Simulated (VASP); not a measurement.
# N: single point with r2SCAN

The system is N.

```
CELL_PARAMETERS angstrom
3.48384 0.00000 0.00000
-1.74192 3.01710 0.00000
0.00000 0.00000 5.65440
ATOMIC_POSITIONS crystal
N 0.33333 0.66667 0.25000
N 0.66667 0.33333 0.75000
```

This cell differs from its parent crystal: strain -0.040 along x and y, -0.040 along z.

```json
{"Program": "VASP 6.6.1", "Task": "single point", "Functional": "r2SCAN", "Potentials or basis": "VASP PAW PBE potentials, release 64 (N)", "Cutoff": "520 eV", "k mesh": "6 × 6 × 4", "Occupations": "gaussian, width 0.05 eV", "Spin": "collinear spin, ferromagnetic start", "Starting moments": "[3.2, 3.2] μB"}
```

```yaml
Pressure: 0.5 GPa
Band_gap_on_the_k_mesh: 3.54 eV
Net_moment: 6.00 μB per cell
Site_moments: N +1.99 μB
Valence_electrons_inside_the_program's_atomic_spheres: N 3.30
```

Levels at points of the mesh, in eV from the valence-band top:
Spin up:
| k point | band 5 | band 6 | band 7 | band 8 | band 9 | band 10 | band 11 | band 12 |
| --- | --- | --- | --- | --- | --- | --- | --- | --- |
| (0.00, 0.00, 0.00) | -0.17 | -0.01 | -0.01 | 0.00 | 8.55 | 12.61 | 13.14 | 19.62 |
| (0.50, 0.00, 0.00) | -0.78 | -0.48 | -0.33 | -0.16 | 12.34 | 12.60 | 13.43 | 14.68 |
| (0.00, 0.00, 0.50) | -0.09 | -0.09 | -0.09 | -0.09 | 10.02 | 10.02 | 16.45 | 16.45 |
| (0.50, 0.00, 0.50) | -0.34 | -0.34 | -0.32 | -0.32 | 12.41 | 12.41 | 13.93 | 13.93 |
Spin down:
| k point | band 1 | band 2 | band 3 | band 4 | band 5 | band 6 |
| --- | --- | --- | --- | --- | --- | --- |
| (0.00, 0.00, 0.00) | -7.58 | -6.90 | 3.54 | 5.96 | 5.96 | 6.21 |
| (0.50, 0.00, 0.00) | -6.92 | -6.71 | 3.76 | 4.36 | 4.86 | 5.42 |
| (0.00, 0.00, 0.50) | -7.26 | -7.26 | 4.71 | 4.71 | 6.09 | 6.09 |
| (0.50, 0.00, 0.50) | -6.81 | -6.81 | 3.73 | 3.73 | 5.66 | 5.66 |

Wall time 110 s on 1 thread of Intel(R) Xeon(R) Platinum 8488C (Sapphire Rapids), with other jobs on the host, peak memory 0.22 GiB.

Caveat: the cell differs from its parent crystal (strain -0.040 along x and y, -0.040 along z); the nearest neighbours stand farther apart than a usual bond; the PAW data sets were made with another functional, which shifts forces and pressure a little. A k mesh can miss the band edges.
